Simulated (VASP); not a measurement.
**I: single point with PBE**

System: I, a sheet with vacuum.

```
I
1.0
     2.29276   -2.29276    0.00000
     2.29276    2.29276    0.00000
     0.00000    0.00000   23.80000
I
1
Direct
  0.00000 0.00000 0.29412
```

```
Program                : VASP 6.6.1
Task                   : single point
Functional             : PBE
Potentials or basis    : VASP PAW PBE potentials, release 64 (I)
Cutoff                 : 400 eV
k mesh                 : 18 × 18 × 1
Occupations            : fermi-dirac, width 0.15 eV
Spin                   : no spin polarisation
Dipole correction      : yes
Further INCAR settings : ALGO = Normal; EDIFF = 1e-06; NBANDS = 10; NELMDL = -8
```

```yaml
Band_gap_on_the_k_mesh: zero (an odd number of electrons rules out a gap without spin polarisation)
```

Levels at points of the mesh, in eV from the Fermi level:
| k point | band 1 | band 2 | band 3 | band 4 | band 5 | band 6 | band 7 | band 8 |
| --- | --- | --- | --- | --- | --- | --- | --- | --- |
| (0.00, 0.00, 0.00) | -13.59 | -2.96 | 0.81 | 0.81 | 4.39 | 5.37 | 5.53 | 6.29 |
| (0.50, 0.00, 0.00) | -12.32 | -4.99 | -1.66 | 1.77 | 5.27 | 7.57 | 8.24 | 8.82 |
| (0.50, 0.50, 0.00) | -11.03 | -3.81 | -3.81 | -0.50 | 4.13 | 7.58 | 7.58 | 10.03 |

Run time: 79 s on 1 thread of Intel(R) Xeon(R) Processor (Emerald Rapids), with other jobs on the host, peak memory 0.32 GiB.

Caveat: spin-orbit coupling is left out, which moves the levels of the heavy elements; an odd number of electrons without spin polarisation forces a metal; a magnetic or distorted state may lie lower.
